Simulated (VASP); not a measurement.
Input of a VASP 6.6.1 run:

INCAR

```
ALGO = Normal
EDIFF = 1E-8
ENCUT = 520
GGA = PE
IBRION = 8
ISIF = 2
ISMEAR = -1
LASPH = T
LCHARG = F
LREAL = F
LWAVE = F
NBANDS = 16
NELM = 100
NSW = 1
PREC = Accurate
SIGMA = 0.15
```

Contents of KPOINTS:

```
k-points
0
Gamma
  12 12 12
```

Contents of POSCAR:

```
HgTe
1.0
    0.0000000000      3.2251159609      3.2251159609
    3.2251159609      0.0000000000      3.2251159609
    3.2251159609      3.2251159609      0.0000000000
Hg Te
1 1
Direct
    0.0000000000      0.0000000000      0.0000000000
    0.7500000000      0.7500000000      0.7500000000
```

Potentials or basis: VASP PAW PBE potentials, release 64 (Hg, Te).

Run with:

```bash
$ cat potpaw_PBE.64/Hg/POTCAR potpaw_PBE.64/Te/POTCAR > POTCAR
$ mpirun -np 1 vasp_std > vasp.out
```

Problem. What does it give for the highest phonon frequency at Γ, LO-TO splitting left out?

Solution. 121 cm⁻¹.

Phonon frequencies in cm⁻¹ (negative: imaginary):
```tsv
q point	frequencies
(0.000, 0.000, 0.000)	0 0 0 121 121 121
```

Caveat: the cell stands under pressure or tension, which shifts response properties.

The PBE phonon run behind this took 15 min (wall time) on one MPI rank of Intel Xeon Platinum 8259CL (Skylake/Cascade Lake). The host was shared with other jobs.
